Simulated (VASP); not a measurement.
MgO2, 6 atoms in the cell. Symmetry: I4/mcm, No. 140, tetragonal system. Conventional cell: a = 4.386 Å, b = 4.386 Å, c = 5.409 Å, α = 90.00°, β = 90.00°, γ = 90.00°. Mg (site symmetry 422) has 8 O at 2.21 Å and 2 Mg at 2.70 Å within 2.9 Å. Within 2.0 Å of O (site symmetry m2m) lie 1 O at 1.48 Å. 

| Quantity | Value |
| --- | --- |
| Program | VASP 6.6.1 |
| Task | single point |
| Functional | PBE |
| Potentials or basis | VASP PAW PBE potentials, release 64 (Mg, O) |
| Cutoff | 600 eV |
| k mesh | 6 × 6 × 6 |
| Occupations | gaussian, width 0.01 eV |
| Spin | no spin polarisation |
| Dipole correction | no |
| Further INCAR settings | ALGO = Normal; EDIFF = 1e-06; NBANDS = 23 |

Potentials or basis: VASP PAW PBE potentials, release 64 (Mg, O).

Launch:

```console
$ cat potpaw_PBE.64/Mg/POTCAR potpaw_PBE.64/O/POTCAR > POTCAR
$ mpirun -np 1 vasp_std > vasp.out
```

Hardware: 1 thread of Intel(R) Xeon(R) Processor (Emerald Rapids), with other jobs on the host.

How long does it take, and how much memory?

Wall time 67 s on 1 thread of Intel(R) Xeon(R) Processor (Emerald Rapids), with other jobs on the host, peak memory 0.21 GiB. Counts: scf iterations 13, k points 30.
